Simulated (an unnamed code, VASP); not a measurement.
## Si in VASP and in the unnamed code

```xyz
4
Lattice="0.0000 -2.7121 -2.7121 0.0000 2.7121 -2.7121 5.4241 0.0000 0.0000" Properties=species:S:1:pos:R:3 pbc="T T T"
Si    0.0000    0.0577   -2.8127
Si    2.7121   -0.0577    0.1007
Si    1.3560   -1.4567   -4.0104
Si    4.0681   -1.2554   -1.4137
```

Change from the starting cell: mode 4 frozen in at -0.117 Å, equal normal strain along x, y and z -0.0083.

Alike in both runs: task single point; functional PBE; k mesh 8 × 8 × 6; occupations gaussian, width 0.05 eV; no spin polarisation.

```csv
,VASP,unnamed code
version,VASP 6.6.1,unnamed code
potentials or method,"VASP PAW PBE potentials, release 64 (Si)","scalar-relativistic, plane waves, PAW"
plane-wave cutoff (eV),520,420
valence electrons in the cell,16,16
```

|  | VASP | unnamed code | unnamed code less VASP |
| --- | --- | --- | --- |
| gap on the k mesh at the Fermi level (eV) | 0.53 | 0.53 | -0.002 |
| least direct gap on the mesh (eV) | 0.67 | 0.67 | 0.000 |
| pressure (GPa) | 1.8 | 1.8 | +0.07 |
| traceless stress, the component that is largest in VASP (GPa) | -0.22 | -0.23 | -0.004 |
| rms of the force components (eV/Å) | 0.157 | 0.156 | -0.0009 |

Atom by atom the forces differ by 0.001 eV/Å (rms over components).

Cost of the runs:

- unnamed code: 25 s of wall time on 1 thread of an Arm Neoverse N1, started by `dft run input.yaml --threads 1 --pin off --max-ram 2048MiB --backend cpu --events-out ev --progress --plain --runs-dir out`.

Each time is that of a single run on a host shared with other jobs, which can slow it. A run may also have computed things that aren't shown. The unnamed code was a development build.
